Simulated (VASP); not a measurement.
# CdSe (P6_3mc) in VASP: notebook

The runs below take CdSe through single point, with PBE.

Everything below comes from runs of VASP 6.6.1. Logs are shortened: lines on timing, memory, paths and dates and some standing lists are left out, and cuts for length are marked.

### 1 The cell of the first run

Symmetry: P6_3mc, No. 186, hexagonal system. Conventional cell: a = 4.439 Å, b = 4.439 Å, c = 7.247 Å, α = 90.00°, β = 90.00°, γ = 120.00°. Within 3.6 Å of Cd (site symmetry 3m) lie 4 Se at 2.69 to 2.79 Å. Within 3.6 Å of Se (site symmetry 3m) lie 4 Cd at 2.69 to 2.79 Å.

### 2 Single point, PBE

INCAR reads:

```
SYSTEM = CdSe
PREC = Accurate ; ENCUT = 500
EDIFF = 1E-6 ; ISMEAR = 0
SIGMA = 0.01 ; LREAL = .False.
LASPH = .True. ; NELM = 120
ALGO = Normal ; ISIF = 2
LWAVE = .False. ; LCHARG = .False.
GGA = PE ; NBANDS = 26
GGA_COMPAT = .False.
```

KPOINTS reads:

```
Automatic mesh
0
Gamma
  6 6 4
  0 0 0
```

POSCAR reads:

```
CdSe
1.0
    4.4388044965      0.0000000000      0.0000000000
   -2.2194022482      3.8441182447      0.0000000000
    0.0000000000      0.0000000000      7.2466064105
Cd Se
2 2
Direct
    0.3333333333      0.6666666667      0.0000000000
    0.6666666667      0.3333333333      0.5000000000
    0.3333333333      0.6666666667      0.3850000000
    0.6666666667      0.3333333333      0.8850000000
```

Potentials or basis: VASP PAW PBE potentials, release 64 (Cd, Se).

Run with:

```sh
> cat potpaw_PBE.64/Cd/POTCAR potpaw_PBE.64/Se/POTCAR > POTCAR
> mpirun -np 1 vasp_std > vasp.out
```

OUTCAR:

```text
SYSTEM = CdSe
   PREC = Accurate
   ENCUT = 500
   EDIFF = 1E-6
   ISMEAR = 0
   LREAL = .False.
   LASPH = .True.
   NELM = 120
   ISIF = 2
   GGA = PE

 ion  position               nearest neighbor table
   1  0.333  0.667  0.000-   4 2.69   4 2.69   4 2.69   3 2.79
   2  0.667  0.333  0.500-   3 2.69   3 2.69   3 2.69   4 2.79
   3  0.333  0.667  0.385-   2 2.69   2 2.69   2 2.69   1 2.79
   4  0.667  0.333  0.885-   1 2.69   1 2.69   1 2.69   2 2.79

  LATTYP: Found a hexagonal cell.
 ALAT       =     4.4388044965
 C/A-ratio  =     1.6325581395

  Lattice vectors:

 A1 = (   4.4388044965,   0.0000000000,   0.0000000000)
 A2 = (  -2.2194022482,   3.8441182447,   0.0000000000)
 A3 = (   0.0000000000,   0.0000000000,   7.2466064105)

Analysis of symmetry for initial positions (statically):
=====================================================================
 Subroutine PRICEL returns:
 Original cell was already a primitive cell.

 Routine SETGRP: Setting up the symmetry group for a
 hexagonal supercell.

 Subroutine GETGRP returns: Found 12 space group operations
 (whereof  6 operations were pure point group operations)
 out of a pool of 24 trial point group operations.

The static configuration has the point symmetry C_3v.
 The point group associated with its full space group is C_6v.

Analysis of symmetry for dynamics (positions and initial velocities):
=====================================================================
 Subroutine PRICEL returns:
 Original cell was already a primitive cell.

 Routine SETGRP: Setting up the symmetry group for a
 hexagonal supercell.

 Subroutine GETGRP returns: Found 12 space group operations
 (whereof  6 operations were pure point group operations)
 out of a pool of 24 trial point group operations.

The dynamic configuration has the point symmetry C_3v.
 The point group associated with its full space group is C_6v.

 Subroutine INISYM returns: Found 12 space group operations
 (whereof  6 operations are pure point group operations),
 and found     1 'primitive' translations

----------------------------------------------------------------------------------------

                                     Primitive cell

  volume of cell :     123.6509

  direct lattice vectors                    reciprocal lattice vectors
     4.438804497  0.000000000  0.000000000     0.225285885  0.130068840  0.000000000
    -2.219402248  3.844118245  0.000000000     0.000000000  0.260137680  0.000000000
     0.000000000  0.000000000  7.246606411     0.000000000  0.000000000  0.137995628

  length of vectors
     4.438804497  4.438805179  7.246606411     0.260137720  0.260137680  0.137995628

  position of ions in fractional coordinates (direct lattice)
     0.333333333  0.666666667  0.000000000
     0.666666667  0.333333333  0.500000000
     0.333333333  0.666666667  0.385000000
     0.666666667  0.333333333  0.885000000

  ion indices of the primitive-cell ions
   primitive index   ion index
                 1           1
                 2           2
                 3           3
                 4           4

----------------------------------------------------------------------------------------

 KPOINTS: Automatic mesh

Automatic generation of k-mesh.
 Grid dimensions read from file:
 generate k-points for:    6    6    4

 Generating k-lattice:

  Cartesian coordinates                     Fractional coordinates (reciprocal lattice)
     0.037547648  0.021678140  0.000000000     0.166666667 -0.000000000  0.000000000
     0.000000000  0.043356280  0.000000000     0.000000000  0.166666667  0.000000000
     0.000000000  0.000000000  0.034498907     0.000000000  0.000000000  0.250000000

  Length of vectors
     0.043356287  0.043356280  0.034498907

  Shift w.r.t. Gamma in fractional coordinates (k-lattice)
     0.000000000  0.000000000  0.000000000

 Subroutine IBZKPT returns following result:
 ===========================================

 Found     21 irreducible k-points:

 Following reciprocal coordinates:
            Coordinates               Weight
  0.000000  0.000000  0.000000      1.000000
  0.166667  0.000000  0.000000      6.000000
  0.333333 -0.000000  0.000000      6.000000
  0.500000 -0.000000  0.000000      3.000000
  0.166667  0.166667  0.000000      6.000000
  0.333333  0.166667  0.000000     12.000000
[... 13 lines left out ...]
  0.333333  0.166667  0.500000     12.000000
  0.333333  0.333333  0.500000      2.000000
   k-points           NKPTS =     21   k-points in BZ     NKDIM =     21   number of bands    NBANDS=     26
   number of dos      NEDOS =    301   number of ions     NIONS =      4
   total plane-waves  NPLWV =  55296
   dimension x,y,z NGX =    32 NGY =   32 NGZ =   54
   dimension x,y,z NGXF=    64 NGYF=   64 NGZF=  108
   ions per type =               2   2
   NGX,Y,Z   is equivalent  to a cutoff of  11.98, 11.98, 12.39 a.u.
   NGXF,Y,Z  is equivalent  to a cutoff of  23.97, 23.97, 24.78 a.u.
 SYSTEM =  CdSe
   PREC   = accura    normal or accurate (medium, high low for compatibility)
   ISTART =      0    job   : 0-new  1-cont  2-samecut
   ICHARG =      2    charge: 1-file 2-atom 10-const
   ISPIN  =      1    spin polarized calculation?
   LNONCOLLINEAR =      F non collinear calculations
   LSORBIT =      F    spin-orbit coupling
   LASPH  =      T    aspherical Exc in radial PAW
   ENCUT  =  500.0 eV  36.75 Ry    6.06 a.u.   8.09  8.09 13.21*2*pi/ulx,y,z
   NELM   =    120;   NELMIN=  2; NELMDL= -5     # of ELM steps
   EDIFF  = 0.1E-05   stopping-criterion for ELM
   LREAL  =      F    real-space projection
   EDIFFG = 0.1E-04   stopping-criterion for IOM
   NSW    =      0    number of steps for IOM
   IBRION =     -1    ionic relax: 0-MD 1-quasi-New 2-CG
   NFREE  =      0    steps in history (QN), initial steepest desc. (CG)
   ISIF   =      2    stress and relaxation
   ISYM   =      2    0-nonsym 1-usesym 2-fastsym
   POTIM  = 0.5000    time-step for ionic-motion
   TEBEG  =    0.0;   TEEND  =   0.0 temperature during run
   PSTRESS=    0.0 pullay stress
   NELECT =      36.0000    total number of electrons
   NUPDOWN=      -1.0000    fix difference up-down
   EMIN   =  10.00;   EMAX   =-10.00  energy-range for DOS
   EFERMI =   0.00;   METHOD = LEGACY
   ISMEAR =     0;   SIGMA  =   0.01  broadening in eV -4-tet -1-fermi 0-gaus
   EFERMI_NEDOS =   21; number of points for ismear=-14 and -15
   IALGO  =     38    algorithm
   IMIX   =      4    mixing-type and parameters
     AMIX     =   0.40;   BMIX     =  1.00
     AMIX_MAG =   1.60;   BMIX_MAG =  1.00
  volume/ion in A,a.u.               =      30.91       208.61
  Fermi-wavevector in a.u.,A,eV,Ry     =   1.085034  2.050416 16.018111  1.177298
  Thomas-Fermi vector in A             =   2.221138
   LORBIT       =      0    0 simple, 1 ext, 2 COOP (PROOUT), +10 PAW based schemes
   GGA     = PE    functional components
   LHFCALC =     F    Hartree Fock is set to
   AEXX    =    0.0000 exact exchange contribution
   IVDW    =     0    specifies the selected vdW correction
   LEPSILON=     F    determine dielectric tensor
   LRPA    =     F    only Hartree local field effects (RPA)
 non-spin polarized calculation
 Gauss-broadening in eV      SIGMA  =   0.01
  energy-cutoff  :      500.00
  volume of cell :      123.65
 maximum number of plane-waves:      3154
   NGX = 17   NGY = 17   NGZ = 27

 number of electron      36.0000005 magnetization

 Free energy of the ion-electron system (eV)
  ---------------------------------------------------
  ext. energy  EPLUGINS =         0.00000000
  ---------------------------------------------------
  free energy    TOTEN  =       -10.96011059 eV

  energy without entropy =      -10.96011059  energy(sigma->0) =      -10.96011059

 E-fermi :   0.3397     XC(G=0):  -8.4552

 val. band max:        0.2361520703   @ k =   0.0000   0.0000   0.0000
 cond. band min:       0.7198476089   @ k =   0.0000   0.0000   0.0000
 fundamental gap:      0.4836955386
 Fermi energy:         0.3397492389

 k-point     1 :       0.0000    0.0000    0.0000
  band No.  band energies     occupation
      1     -11.8759      2.00000
      2     -11.5865      2.00000
      3      -7.4344      2.00000
      4      -7.4344      2.00000
      5      -7.3917      2.00000
      6      -7.3917      2.00000
[... 18 lines left out ...]
     25       7.0992      0.00000
     26       7.5761      0.00000

 k-point     2 :       0.1667    0.0000    0.0000
  band No.  band energies     occupation
      1     -11.8089      2.00000
      2     -11.5545      2.00000
      3      -7.4084      2.00000
      4      -7.3937      2.00000
      5      -7.3588      2.00000
      6      -7.3565      2.00000
[... 18 lines left out ...]
     25       7.2392      0.00000
     26       7.6744      0.00000

 k-point     3 :       0.3333   -0.0000    0.0000
  band No.  band energies     occupation
      1     -11.6639      2.00000
      2     -11.4996      2.00000
      3      -7.3646      2.00000
      4      -7.3544      2.00000
      5      -7.2936      2.00000
      6      -7.2674      2.00000
[... 18 lines left out ...]
     25       7.9934      0.00000
     26       8.0680      0.00000

 k-point     4 :       0.5000   -0.0000    0.0000
  band No.  band energies     occupation
      1     -11.5776      2.00000
      2     -11.4851      2.00000
      3      -7.3487      2.00000
      4      -7.3437      2.00000
      5      -7.2627      2.00000
      6      -7.2193      2.00000
[... 18 lines left out ...]
     25       7.8698      0.00000
     26       9.4134      0.00000

 k-point     5 :       0.1667    0.1667    0.0000
  band No.  band energies     occupation
      1     -11.7024      2.00000
      2     -11.5116      2.00000
      3      -7.3784      2.00000
      4      -7.3553      2.00000
      5      -7.3074      2.00000
      6      -7.3021      2.00000
[... 18 lines left out ...]
     25       7.7583      0.00000
     26       8.2511      0.00000

 k-point     6 :       0.3333    0.1667    0.0000
  band No.  band energies     occupation
      1     -11.5787      2.00000
      2     -11.4851      2.00000
      3      -7.3605      2.00000
      4      -7.3197      2.00000
      5      -7.2677      2.00000
      6      -7.2426      2.00000
[... 340 lines left out ...]
 k-point    18 :       0.5000   -0.0000    0.5000
  band No.  band energies     occupation
      1     -11.5266      2.00000
      2     -11.5266      2.00000
      3      -7.3186      2.00000
      4      -7.3186      2.00000
      5      -7.3029      2.00000
      6      -7.3029      2.00000
[... 18 lines left out ...]
     25       8.1017      0.00000
     26       8.1017      0.00000

 k-point    19 :       0.1667    0.1667    0.5000
  band No.  band energies     occupation
      1     -11.6035      2.00000
      2     -11.6035      2.00000
      3      -7.3499      2.00000
      4      -7.3499      2.00000
      5      -7.3253      2.00000
      6      -7.3253      2.00000
[... 18 lines left out ...]
     25       7.6533      0.00000
     26       7.6533      0.00000

 k-point    20 :       0.3333    0.1667    0.5000
  band No.  band energies     occupation
      1     -11.5272      2.00000
      2     -11.5272      2.00000
      3      -7.3137      2.00000
      4      -7.3137      2.00000
      5      -7.2998      2.00000
      6      -7.2998      2.00000
[... 18 lines left out ...]
     25       8.0092      0.00000
     26       8.0092      0.00000

 k-point    21 :       0.3333    0.3333    0.5000
  band No.  band energies     occupation
      1     -11.5023      2.00000
      2     -11.5023      2.00000
      3      -7.3013      2.00000
      4      -7.3013      2.00000
      5      -7.2901      2.00000
      6      -7.2901      2.00000
[... 18 lines left out ...]
     25       8.6000      0.00000
     26       8.6000      0.00000

------------------------ aborting loop because EDIFF is reached ----------------------------------------

  FORCE on cell =-STRESS in cart. coord.  units (eV):
  Direction    XX          YY          ZZ          XY          YZ          ZX
  --------------------------------------------------------------------------------------
  -------------------------------------------------------------------------------------
  Total       -0.7057290     -0.7057293     -1.5370496     -0.0000000      0.0000000      0.0000000
  in kB       -9.1443141     -9.1443179    -19.9159506     -0.0000000      0.0000000      0.0000000
  external PRESSURE =     -12.7348609 kB  Pullay stress =       0.0000000 kB

 VOLUME and BASIS-vectors are now :
 -----------------------------------------------------------------------------
  energy-cutoff  :      500.00
  volume of cell :      123.65
      direct lattice vectors                 reciprocal lattice vectors
     4.438804497  0.000000000  0.000000000     0.225285885  0.130068840  0.000000000
    -2.219402248  3.844118245  0.000000000     0.000000000  0.260137680  0.000000000
     0.000000000  0.000000000  7.246606411     0.000000000  0.000000000  0.137995628

 POSITION                                       TOTAL-FORCE (eV/Angst)
 -----------------------------------------------------------------------------------
     -0.00000      2.56275      0.00000         0.000000      0.000000      0.203108
      2.21940      1.28137      3.62330        -0.000000     -0.000000      0.203108
     -0.00000      2.56275      2.78994         0.000000      0.000000     -0.203108
      2.21940      1.28137      6.41325         0.000000      0.000000     -0.203108
 -----------------------------------------------------------------------------------
    total drift:                               -0.000000      0.000000      0.000349

  FREE ENERGIE OF THE ION-ELECTRON SYSTEM (eV)
  ---------------------------------------------------
  free  energy   TOTEN  =       -10.9601105892 eV

  energy  without entropy=      -10.9601105892  energy(sigma->0) =      -10.96011059
```

It took 46 s on 1 thread of Intel Xeon (Emerald Rapids), shared host; peak memory 0.25 GiB.

What came out:

| Property | Result |
| --- | --- |
| Free energy | -10.9601 eV |
| Pressure | -1.3 GPa |
| Largest force | 0.203 eV/Å |
| Band gap on the k mesh | 0.48 eV |

Forces in eV/Å, atoms in the order of the input:
```
Cd   0.000  0.000  0.203
Cd   0.000  0.000  0.203
Se   0.000  0.000 -0.203
Se   0.000  0.000 -0.203
```

Levels at points of the mesh, in eV from the valence-band top:
```
           k point  band 16  band 17  band 18  band 19  band 20  band 21
(0.00, 0.00, 0.00)    -0.01    -0.01     0.00     0.48     1.99     5.85
(0.50, 0.00, 0.00)    -1.57    -1.02    -0.71     3.01     3.27     4.82
(0.00, 0.00, 0.50)    -0.33    -0.33    -0.33     2.13     2.13     5.67
(0.50, 0.00, 0.50)    -1.17    -1.09    -1.09     2.91     2.91     4.75
```

Caveat: semilocal functionals underestimate gaps, and a narrow one can read as zero.

[end of part 1 of 2]
